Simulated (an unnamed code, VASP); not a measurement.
Al3NiSn in VASP and in the unnamed code

Contents of INCAR:

```
SYSTEM = Al3NiSn
ALGO = Fast
EDIFF = 1E-7
EDIFFG = -0.01
ENCUT = 600
GGA = PE
IBRION = 2
ISIF = 3
ISMEAR = 0
LASPH = .True.
LCHARG = .False.
LREAL = .False.
LWAVE = .False.
NELM = 100
NSW = 100
PREC = Accurate
SIGMA = 0.1
```

The input KPOINTS:

```
k-points
0
Gamma
  12 12 6
  0 0 0
```

Contents of POSCAR:

```
Al3NiSn
1.0
    3.4518900692      0.0000000000      0.0000000000
    0.0000000000      3.4518900692      0.0000000000
    0.0000000000      0.0000000000      7.8676727155
Al Ni Sn
3 1 1
Direct
    0.5000000000      0.5000000000      0.2039036304
    0.5000000000      0.5000000000      0.7960963696
    0.0000000000      0.0000000000      0.5000000000
    0.5000000000      0.5000000000      0.5000000000
    0.0000000000      0.0000000000      0.0000000000
```

Input for the unnamed code:

```yaml
crystal:
  lattice:
    - [3.4518900692, 0.0, 0.0]
    - [0.0, 3.4518900692, 0.0]
    - [0.0, 0.0, 7.8676727155]
  atoms:
    - { symbol: Al, position: [0.5, 0.5, 0.2039036304] }
    - { symbol: Al, position: [0.5, 0.5, 0.7960963696] }
    - { symbol: Al, position: [0.0, 0.0, 0.5] }
    - { symbol: Ni, position: [0.5, 0.5, 0.5] }
    - { symbol: Sn, position: [0.0, 0.0, 0.0] }
basis:
  ecutwfc: 420
kpoints:
  mp_grid: { grid: [12, 12, 6] }
hamiltonian:
  xc: pbe
scf:
  occupations: { method: gaussian, width: 0.1 }
output:
  forces: true
  stress: true
  eigenvalues: true
  write_density: true
  write_potential: true
  elf: true
  volumetric_format: npy
relax:
  adjacent_minimum: "off"
  f_tol: 0.01
  max_steps: 80
  cell: { stress_tol: 0.05 }
```

Alike in both runs: task relaxation of cell and atoms; functional PBE; k mesh 12 × 12 × 6; occupations gaussian, width 0.1 eV; no spin polarisation.

|  | VASP | unnamed code |
| --- | --- | --- |
| version | VASP 6.6.1 | unnamed code |
| potentials or method | VASP PAW PBE potentials, release 64 (Al, Ni, Sn_d) | scalar-relativistic, plane waves, PAW |
| plane-wave cutoff (eV) | 600 | 420 |
| valence electrons in the cell | 33 | 41 |

```tsv
	VASP	unnamed code	unnamed code less VASP
gap on the k mesh at the Fermi level, each at its own relaxed structure (eV)	none	none	-
relaxed volume (Å³/atom)	18.95	18.97	+0.016
relaxed length of the cell vector where the two differ most in proportion (Å)	3.408	3.410	+0.0027
```

A gap of «none» marks a metal or a gap that the smearing closes. VASP's potentials hold 33 valence electrons a cell and the unnamed code's 41, so a difference there can come from the potentials and not from the codes.

Wall times: PBE cell relaxation in the unnamed code, 91 s on one thread of Intel Xeon at 2.6 GHz (Ice Lake). Each time covers all that its run computed. The hosts were shared, so the times are rough. The unnamed code was a development build.
